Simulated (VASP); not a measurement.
Al2Au, 6 atoms in the cell. The cell holds a slab with vacuum, 6 atoms: a = 4.243 Å, b = 4.243 Å, c = 20.062 Å, α = 90.00°, β = 90.00°, γ = 60.00°. 

```yaml
Program: VASP 6.6.1
Task: single point
Functional: PBE
Potentials_or_basis: VASP PAW PBE potentials, release 64 (Al, Au)
Cutoff: 400 eV
k_mesh: 5 × 5 × 1
Occupations: gaussian, width 0.1 eV
Spin: no spin polarisation
Dipole_correction: yes
Electric_field_eV/Å: -0.3 eV/Å
Further_INCAR_settings: ALGO = Normal; EDIFF = 1e-06; NBANDS = 26; NELMDL = -8; EFIELD = -0.3
```

Potentials or basis: VASP PAW PBE potentials, release 64 (Al, Au).

Command:

```sh
$ cat potpaw_PBE.64/Al/POTCAR potpaw_PBE.64/Au/POTCAR > POTCAR
$ mpirun -np 1 vasp_std > vasp.out
```

Hardware: 1 thread of AMD EPYC 7R13 Processor (Zen 3), with other jobs on the host.

Problem. Estimate the wall time of this run.

Solution. Wall time 47 s on 1 thread of AMD EPYC 7R13 Processor (Zen 3), on a shared host, peak memory 0.28 GiB. Counts: scf iterations 27, k points 5.
